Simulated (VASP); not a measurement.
# Mo12N in VASP: single point with PBE

Aim: the single point of Mo12N with PBE.

All numbers are computed with VASP 6.6.1; they aren't measurements. Logs are shortened: lines on timing, memory, paths and dates and some standing lists are left out, and cuts for length are marked.

### Step 1. The cell of the first run

The cell holds a slab with vacuum, 13 atoms: a = 5.474 Å, b = 5.474 Å, c = 19.808 Å, α = 90.00°, β = 90.00°, γ = 109.47°.

### Step 2. Single point, PBE

INCAR reads:

```
SYSTEM = Mo12N
PREC = Accurate
ENCUT = 520
EDIFF = 1E-7
ISMEAR = 0
SIGMA = 0.1
LREAL = .FALSE.
LASPH = .TRUE.
NELM = 100
ALGO = Normal
ISIF = 2
LWAVE = .FALSE.
LCHARG = .TRUE.
LDIPOL = .TRUE.
IDIPOL = 3
DIPOL = 0.5 0.5 0.324
GGA = PE
LELF = .TRUE.
LVHAR = .TRUE.
LVACPOTAV = .TRUE.
NBANDS = 98
```

KPOINTS reads:

```
regular mesh
0
G
  5 5 1
  0 0 0
```

POSCAR reads:

```
Mo12N
1.0
    5.4740406976      0.0000000000      0.0000000000
   -1.8246802325      5.1609750637      0.0000000000
    0.0000000000      0.0000000000     19.8082144129
Mo N
12 1
Direct
    0.2500000000      0.2500000000      0.2019364248
    0.2500000000      0.7500000000      0.2019364248
    0.7500000000      0.2500000000      0.2019364248
    0.7500000000      0.7500000000      0.2019364248
    0.0000000000      0.0000000000      0.3106872619
    0.0000000000      0.5000000000      0.3106872619
    0.5000000000      0.0000000000      0.3106872619
    0.5000000000      0.5000000000      0.3106872619
    0.2500000000      0.2500000000      0.4194327787
    0.2500000000      0.7500000000      0.4194327787
    0.7500000000      0.2500000000      0.4194327787
    0.7500000000      0.7500000000      0.4194327787
    0.2500000000      0.5000000000      0.4857154923
```

Potentials or basis: VASP PAW PBE potentials, release 64 (Mo_sv, N).

Command:

```bash
$ cat potpaw_PBE.64/Mo_sv/POTCAR potpaw_PBE.64/N/POTCAR > POTCAR
$ mpirun -np 1 vasp_std > vasp.out
```

OUTCAR:

```text
SYSTEM = Mo12N
   PREC = Accurate
   ENCUT = 520
   EDIFF = 1E-7
   ISMEAR = 0
   LREAL = .FALSE.
   LASPH = .TRUE.
   NELM = 100
   ISIF = 2
   GGA = PE

 ion  position               nearest neighbor table
   1  0.250  0.250  0.202-   5 2.67   8 2.67   3 2.74   3 2.74   2 2.74   2 2.74   7 3.10   6 3.10
                             4 3.16   4 3.16
   2  0.250  0.750  0.202-   6 2.67   7 2.67   4 2.74   4 2.74   1 2.74   1 2.74   5 3.10   8 3.10
                             3 3.16   3 3.16
   3  0.750  0.250  0.202-   6 2.67   7 2.67   1 2.74   1 2.74   4 2.74   4 2.74   5 3.10   8 3.10
                             2 3.16   2 3.16
   4  0.750  0.750  0.202-   5 2.67   8 2.67   2 2.74   2 2.74   3 2.74   3 2.74   7 3.10   6 3.10
                             1 3.16   1 3.16
   5  0.000  0.000  0.311-   9 2.67  12 2.67   1 2.67   4 2.67   7 2.74   7 2.74   6 2.74   6 2.74
                            11 3.10  10 3.10   3 3.10   2 3.10   8 3.16   8 3.16
   6  0.000  0.500  0.311-  10 2.67  11 2.67   2 2.67   3 2.67   8 2.74   8 2.74   5 2.74   5 2.74
                             9 3.10  12 3.10   1 3.10   4 3.10   7 3.16   7 3.16
   7  0.500  0.000  0.311-  10 2.67  11 2.67   2 2.67   3 2.67   5 2.74   5 2.74   8 2.74   8 2.74
                             9 3.10  12 3.10   1 3.10   4 3.10   6 3.16   6 3.16
   8  0.500  0.500  0.311-   9 2.67  12 2.67   1 2.67   4 2.67   6 2.74   6 2.74   7 2.74   7 2.74
                            11 3.10  10 3.10   3 3.10   2 3.10   5 3.16   5 3.16
   9  0.250  0.250  0.419-  13 1.90   8 2.67   5 2.67  11 2.74  11 2.74  10 2.74  10 2.74   6 3.10
                             7 3.10  12 3.16  12 3.16
  10  0.250  0.750  0.419-  13 1.90   7 2.67   6 2.67  12 2.74  12 2.74   9 2.74   9 2.74   8 3.10
                             5 3.10  11 3.16  11 3.16
  11  0.750  0.250  0.419-   6 2.67   7 2.67   9 2.74   9 2.74  12 2.74  12 2.74   5 3.10   8 3.10
                            10 3.16  10 3.16
  12  0.750  0.750  0.419-   5 2.67   8 2.67  10 2.74  10 2.74  11 2.74  11 2.74   7 3.10   6 3.10
                             9 3.16   9 3.16
  13  0.250  0.500  0.486-   9 1.90  10 1.90

  LATTYP: Found a base centered orthorhombic cell.
 ALAT       =     6.3208777407
 B/A-ratio  =     1.4142135624
 C/A-ratio  =     3.1337759130

  Lattice vectors:

 A1 = (   5.4740406976,   0.0000000000,   0.0000000000)
 A2 = (  -1.8246802325,   5.1609750637,   0.0000000000)
 A3 = (   0.0000000000,   0.0000000000,  19.8082144129)

Analysis of symmetry for initial positions (statically):
=====================================================================
 Subroutine PRICEL returns:
 Original cell was already a primitive cell.

 Routine SETGRP: Setting up the symmetry group for a
 base centered orthorhombic supercell.

 Subroutine GETGRP returns: Found  2 space group operations
 (whereof  1 operations were pure point group operations)
 out of a pool of  8 trial point group operations.

The static configuration has the point symmetry C_1 .
[... 152 lines left out ...]
   AEXX    =    0.0000 exact exchange contribution
   IVDW    =     0    specifies the selected vdW correction
   LEPSILON=     F    determine dielectric tensor
   LRPA    =     F    only Hartree local field effects (RPA)
 non-spin polarized calculation
 Gauss-broadening in eV      SIGMA  =   0.10
  energy-cutoff  :      520.00
  volume of cell :      559.61
 maximum number of plane-waves:     15102
 NGX is ok and might be reduce to    42

 dipolmoment           0.000000      0.000000     -0.047402 electrons x Angstroem

 number of electron     172.9999986 magnetization

 dipolmoment           0.000000      0.000000      0.077325 electrons x Angstroem

 Free energy of the ion-electron system (eV)
  ---------------------------------------------------
  ext. energy  EPLUGINS =         0.00000000
  ---------------------------------------------------
  free energy    TOTEN  =      -130.30394456 eV

  energy without entropy =     -130.24003457  energy(sigma->0) =     -130.27198957

 E-fermi :   1.1494     XC(G=0):  -5.6120

 val. band max:        1.1485755326   @ k =   0.0000   0.4000   0.0000
 cond. band min:       1.1641964120   @ k =  -0.2000   0.2000   0.0000
 fundamental gap:      0.0156208794
 Fermi energy:         1.1494029571

 k-point     1 :       0.0000    0.0000    0.0000
  band No.  band energies     occupation
      1     -60.0958      2.00000
      2     -59.9186      2.00000
      3     -59.8984      2.00000
      4     -59.8886      2.00000
      5     -59.8433      2.00000
      6     -59.8197      2.00000
[... 1302 lines left out ...]
     97       1.9887      0.00000
     98       2.0569      0.00000

------------------------ aborting loop because EDIFF is reached ----------------------------------------

  FORCE on cell =-STRESS in cart. coord.  units (eV):
  Direction    XX          YY          ZZ          XY          YZ          ZX
  --------------------------------------------------------------------------------------
  -------------------------------------------------------------------------------------
  Total       -8.0014092     -5.2458306      3.9878143     -2.6675050      0.0000000      0.0000000
  in kB      -22.9082521    -15.0189556     11.4172207     -7.6371394      0.0000000      0.0000000
  external PRESSURE =      -8.8366623 kB  Pullay stress =       0.0000000 kB

 VOLUME and BASIS-vectors are now :
 -----------------------------------------------------------------------------
  energy-cutoff  :      520.00
  volume of cell :      559.61
      direct lattice vectors                 reciprocal lattice vectors
     5.474040698  0.000000000  0.000000000     0.182680410  0.064587278  0.000000000
    -1.824680232  5.160975064  0.000000000     0.000000000  0.193761835  0.000000000
     0.000000000  0.000000000 19.808214413     0.000000000  0.000000000  0.050484106

 POSITION                                       TOTAL-FORCE (eV/Angst)
 -----------------------------------------------------------------------------------
      0.91234      1.29024      4.00000         0.134143     -0.012430     -0.146165
      0.00000      3.87073      4.00000        -0.134143      0.012430     -0.146165
      3.64936      1.29024      4.00000        -0.071011     -0.123733     -0.013027
      2.73702      3.87073      4.00000         0.071011      0.123733     -0.013027
      0.00000      0.00000      6.15416        -0.146639     -0.267797     -0.377780
     -0.91234      2.58049      6.15416         0.006306     -0.157545     -0.234503
      2.73702      0.00000      6.15416         0.146639      0.267797     -0.377780
      1.82468      2.58049      6.15416        -0.006306      0.157545     -0.234503
      0.91234      1.29024      8.30821         0.166465     -0.395672      0.895417
      0.00000      3.87073      8.30821        -0.166465      0.395672      0.895417
      3.64936      1.29024      8.30821        -0.411235     -0.060276     -0.149429
      2.73702      3.87073      8.30821         0.411235      0.060276     -0.149429
      0.45617      2.58049      9.62116         0.000000      0.000000      0.050973
 -----------------------------------------------------------------------------------
    total drift:                                0.000000      0.000000      0.000373

  FREE ENERGIE OF THE ION-ELECTRON SYSTEM (eV)
  ---------------------------------------------------
  free  energy   TOTEN  =      -130.3039445628 eV

  energy  without entropy=     -130.2400345692  energy(sigma->0) =     -130.27198957

 vacuum level on the upper side and lower side of the slab         6.358         5.862
```

OSZICAR:

```text
N       E                     dE             d eps       ncg     rms          rms(c)
DAV:   1     0.192752402906E+04    0.19275E+04   -0.10941E+05  3276   0.160E+03
DAV:   2    -0.476125946904E+02   -0.19751E+04   -0.19410E+04  2866   0.478E+02
DAV:   3    -0.137332788945E+03   -0.89720E+02   -0.86785E+02  3478   0.830E+01
[... 23 lines left out ...]
DAV:  27    -0.130303924647E+03   -0.41941E-04   -0.19300E-06  2280   0.312E-03    0.208E-03
DAV:  28    -0.130303939990E+03   -0.15343E-04   -0.10732E-06  2296   0.249E-03    0.866E-04
DAV:  29    -0.130303943488E+03   -0.34985E-05   -0.15353E-07  1944   0.670E-04    0.641E-04
DAV:  30    -0.130303944482E+03   -0.99336E-06   -0.53255E-08  1776   0.625E-04    0.161E-04
DAV:  31    -0.130303944563E+03   -0.80916E-07   -0.11377E-08  1688   0.346E-04
   1 F= -.13030394E+03 E0= -.13027199E+03  d E =-.639100E-01
```

stdout:

```text
POSCAR found type information on POSCAR MoN
 POSCAR found :  2 types and      13 ions
 scaLAPACK will be used
 LDA part: xc-table for (Slater+PW92), standard interpolation
 POSCAR, INCAR and KPOINTS ok, starting setup
 FFT: planning ... GRIDC
 FFT: planning ... GRID_SOFT
 FFT: planning ... GRID
 WAVECAR not read
 entering main loop
 -----------------------------------------------------------------------------
|                                                                             |
|           W    W    AA    RRRRR   N    N  II  N    N   GGGG   !!!           |
|           W    W   A  A   R    R  NN   N  II  NN   N  G    G  !!!           |
|           W    W  A    A  R    R  N N  N  II  N N  N  G       !!!           |
|           W WW W  AAAAAA  RRRRR   N  N N  II  N  N N  G  GGG   !            |
|           WW  WW  A    A  R   R   N   NN  II  N   NN  G    G                |
|           W    W  A    A  R    R  N    N  II  N    N   GGGG   !!!           |
|                                                                             |
|     Did not find any points to average over, which means that no vacuum     |
|     field-free region was found. Please increase the size of  your cell     |
|     in the dimension of the dipole correction to obtain accurate            |
|     workfunction values.                                                    |
|                                                                             |
 -----------------------------------------------------------------------------
```

It took 66 min on 1 thread of Intel Xeon 8259CL, shared host; peak memory 0.85 GiB.

What came out:

* Free energy: -130.3039 eV
* Largest force: 0.993 eV/Å
* Band gap on the k mesh: zero (an odd number of electrons rules out a gap without spin polarisation)

Forces on the atoms (eV/Å):
```
Mo   0.134 -0.012 -0.146
Mo  -0.134  0.012 -0.146
Mo  -0.071 -0.124 -0.013
Mo   0.071  0.124 -0.013
Mo  -0.147 -0.268 -0.378
Mo   0.006 -0.158 -0.235
Mo   0.147  0.268 -0.378
Mo  -0.006  0.158 -0.235
Mo   0.166 -0.396  0.895
Mo  -0.166  0.396  0.895
Mo  -0.411 -0.060 -0.149
Mo   0.411  0.060 -0.149
N    0.000  0.000  0.051
```
